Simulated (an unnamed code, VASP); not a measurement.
Two plane-wave programs on BN

```
CELL_PARAMETERS angstrom
0.00000 1.80482 1.80482
1.80482 0.00000 1.80482
1.80482 1.80482 0.00000
ATOMIC_POSITIONS crystal
B 0.00000 0.00000 0.00000
N 0.25000 0.25000 0.25000
```

Alike in both runs: task single point; functional r2SCAN; k mesh 10 × 10 × 10; no spin polarisation.

|  | VASP | unnamed code |
| --- | --- | --- |
| version | VASP 6.6.1 | unnamed code |
| potentials or method | VASP PAW PBE potentials, release 64 (B_h, N_h) | plane waves, PAW |
| plane-wave cutoff (eV) | 1460 | 500 |
| occupations | gaussian, width 0.01 eV | fixed |
| valence electrons in the cell | 8 | 8 |

|  | VASP | unnamed code | unnamed code less VASP |
| --- | --- | --- | --- |
| gap on the k mesh at the Fermi level (eV) | 5.00 | 5.00 | +0.005 |
| pressure (GPa) | -0.4 | 0.0 | +0.46 |

VASP's potentials were made for PBE, not for r2SCAN.

How long it took:

- unnamed code: 5.5 s of wall time on 2 threads of an Intel Xeon at 2.5 GHz (Skylake/Cascade Lake), started by `dft run input.yaml --threads 2 --pin off --max-ram 3686MiB --backend cpu --events-out ev --progress --plain --runs-dir out`.

Each time is that of a single run on a host shared with other jobs, which can slow it. A time includes anything else that the run computed. The unnamed code was a development build.
